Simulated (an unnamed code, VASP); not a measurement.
# Two plane-wave programs on GaSb

```
Sb Ga
1.0
     0.00000    3.05900    3.05900
     3.05900    0.00000    3.05900
     3.05900    3.05900    0.00000
Sb Ga
1 1
Cartesian
  4.5877 4.5739 4.5939
  0.0017 0.0067 -0.0086
```

Change from the starting cell: atoms moved at random, drawn with an rms of 0.02 Å.

Alike in both runs: task relaxation of the atoms; functional PBE exchange alone; k mesh 6 × 6 × 6; collinear spin.

|  | VASP | unnamed code |
| --- | --- | --- |
| version | VASP 6.6.1 | unnamed code |
| potentials or method | VASP PAW PBE potentials, release 64 (Sb, Ga_d) | unnamed-code PAW |
| plane-wave cutoff (eV) | 520 | 420 |
| occupations | methfessel-paxton of order 1, width 0.1 eV | cold, width 0.1 eV |
| valence electrons in the cell | 18 | 28 |

```tsv
	VASP	unnamed code	unnamed code less VASP
net moment per atom (μB)	0.00	0.00	0.000
```

VASP's potentials were made for PBE, not for PBE exchange alone. VASP's potentials hold 18 valence electrons a cell and the unnamed code's 28, so a difference there can come from the potentials and not from the codes.

Spin-orbit coupling is off throughout.

Run times:

- unnamed code: 83 s of wall time on 1 thread of an Arm Neoverse V1, started by `dft run input.yaml --threads 1 --pin off --max-ram 2560MiB --backend cpu --events-out ev --progress --plain --runs-dir out`.

Each time is that of a single run on a host shared with other jobs, which can slow it. The unnamed code's time covers its whole relaxation, of 4 steps. The unnamed code was a development build. These times show the scale of the cost.
